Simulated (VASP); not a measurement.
Write the native input for VASP 6.6.1 that does the following.

- Task: single point
- Functional: PBEsol
- Potentials or basis: VASP PAW PBE potentials, release 64 (Pt_sv_GW, Co_sv, O)
- Cutoff: 700 eV
- k mesh: 9 × 9 × 9
- Occupations: fermi-dirac, width 0.05 eV
- Spin: collinear spin, ferromagnetic start
- Starting moments: [0.0, 4.0, 0.0, 0.0] μB
- Fixed moment: 4 μB
- Dipole correction: no
- Further INCAR settings: ALGO = Normal; EDIFF = 1e-06; NBANDS = 36

The structure of CoPtO2 lies in POSCAR:

```
CoPtO2
1.0
    1.4122699173      0.8153744169      5.9393891094
   -1.4122699173      0.8153744169      5.9393891094
    0.0000000000     -1.6307488338      5.9393891094
Pt Co O
1 1 2
Direct
    0.0000000000      0.0000000000      0.0000000000
    0.5000000000      0.5000000000      0.5000000000
    0.1122440300      0.1122440300      0.1122440300
    0.8877559700      0.8877559700      0.8877559700
```

These files were run (other wordings do the same):

INCAR

```
SYSTEM = CoPtO2
PREC = Accurate ; ENCUT = 700
EDIFF = 1E-6 ; ISMEAR = -1
SIGMA = 0.05 ; LREAL = .FALSE.
LASPH = .TRUE. ; NELM = 200
ALGO = Normal ; ISIF = 2
LWAVE = .FALSE. ; LCHARG = .TRUE.
ISPIN = 2 ; MAGMOM = 0 4 0 0
LORBIT = 11 ; NUPDOWN = 4.0
LMAXMIX = 4 ; GGA = PS
LELF = .TRUE. ; LVHAR = .TRUE.
NBANDS = 36 ; GGA_COMPAT = .FALSE.
```

KPOINTS

```
Automatic mesh
0
G
  9 9 9
  0 0 0
```

Potentials or basis: VASP PAW PBE potentials, release 64 (Pt_sv_GW, Co_sv, O).

Launch:

```sh
$ cat potpaw_PBE.64/Pt_sv_GW/POTCAR potpaw_PBE.64/Co_sv/POTCAR potpaw_PBE.64/O/POTCAR > POTCAR
$ mpirun -np 1 vasp_std > vasp.out
```

Results of the run:

```yaml
Pressure: 18.0 GPa
Largest_force: 2.807 eV/Å
Net_moment: 4.00 μB per cell
Site_moments: Pt +0.53; Co +2.70; O +0.33 μB
Valence_electrons_inside_the_program's_atomic_spheres: Pt 17.96; Co 14.94; O 5.04
```

Caveat: the cell stands under pressure; the PAW data sets were made with another functional, which shifts forces and pressure a little; the total moment is fixed, so each spin has its own Fermi level and the state may be an excited one; a cell with one magnetic atom can't hold antiferromagnetic order, which such compounds often take.

Run time: 45 min on 1 thread of Intel(R) Xeon(R) Platinum 8488C (Sapphire Rapids) (shared host), peak memory 0.74 GiB.
